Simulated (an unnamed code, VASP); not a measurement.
# BAs: VASP beside the unnamed code

INCAR

```
SYSTEM = BAs
PREC     = Accurate       ! precision mode
ENCUT    = 420            ! plane-wave cutoff, eV
EDIFF    = 1E-6           ! SCF threshold, eV
ISMEAR   = 0              ! smearing method
SIGMA    = 0.04           ! smearing width, eV
LREAL    = .FALSE.        ! projectors in reciprocal space
LASPH    = .TRUE.         ! aspherical terms in the spheres
NELM     = 120            ! most SCF steps
ALGO     = Normal         ! electronic algorithm
ISIF     = 2              ! what is computed and relaxed
LWAVE    = .FALSE.        ! write WAVECAR
LCHARG   = .FALSE.        ! write CHGCAR
LDIPOL   = .TRUE.       
IDIPOL   = 3            
DIPOL    = 0.5 0.5 0.659
GGA      = PS             ! functional
IVDW     = 12             ! dispersion correction
NBANDS   = 11             ! bands
GGA_COMPAT= .FALSE.      
NELMDL   = -8
```

File KPOINTS:

```
Automatic mesh
0
G
  12 12 1
  0 0 0
```

POSCAR

```
BAs
1.0
    3.3738320620      0.0000000000      0.0000000000
   -1.6869160310      2.9218242738      0.0000000000
    0.0000000000      0.0000000000     21.5400000000
B As
1 1
Direct
    0.3333333333      0.6666666667      0.6596131655
    0.6666666667      0.3333333333      0.6580107653
```

Input for the unnamed code:

```yaml
crystal:
  lattice:
    - [3.373832062, 0.0, 0.0]
    - [-1.686916031, 2.9218242738, 0.0]
    - [0.0, 0.0, 21.54]
  atoms:
    - { symbol: B, position: [0.3333333333, 0.6666666667, 0.6596131655] }
    - { symbol: As, position: [0.6666666667, 0.3333333333, 0.6580107653] }
basis:
  ecutwfc: 420
kpoints:
  mp_grid: { grid: [12, 12, 1] }
hamiltonian:
  xc: pbesol
  dispersion: d3bj
  pseudopotentials: { kind: paw, paw: { folder: soft_1 } }
scf:
  occupations: { method: gaussian, width: 0.04 }
  n_extra_bands: 6
  max_iter: 160
output:
  forces: true
  eigenvalues: true
  write_density: true
  write_potential: true
  elf: true
  volumetric_format: npy
efield:
  axis: 3
  dipole_correction: true
```

Alike in both runs: task single point; functional PBEsol; dispersion D3(BJ); k mesh 12 × 12 × 1; occupations gaussian, width 0.04 eV; no spin polarisation.

```csv
,VASP,unnamed code
version,VASP 6.6.1,unnamed code
potentials or method,"VASP PAW PBE potentials, release 64 (B, As)","scalar-relativistic, plane waves, PAW"
plane-wave cutoff (eV),420,420
valence electrons in the cell,8,18
```

|  | VASP | unnamed code | unnamed code less VASP |
| --- | --- | --- | --- |
| gap on the k mesh at the Fermi level (eV) | 0.75 | 0.76 | +0.011 |
| least direct gap on the mesh (eV) | 0.75 | 0.76 | +0.011 |
| rms of the force components (eV/Å) | 0.027 | 0.028 | +0.0016 |

VASP's potentials were made for PBE, not for PBEsol, and the unnamed code warns of the same on its side. Atom by atom the forces differ by 0.002 eV/Å (rms over components). VASP's potentials hold 8 valence electrons a cell and the unnamed code's 18, so a difference there can come from the potentials and not from the codes.

Time and hardware:

- unnamed code: 2.5 s of wall time on 2 threads of an Intel Xeon Platinum 8559C (Emerald Rapids), started by `dft run input.yaml --threads 2 --pin off --max-ram 5120MiB --backend cpu --events-out ev --progress --plain --runs-dir out`.

Each time is that of a single run on a shared host, so it is rough. A run may also have computed things that aren't shown. The unnamed code was a development build.
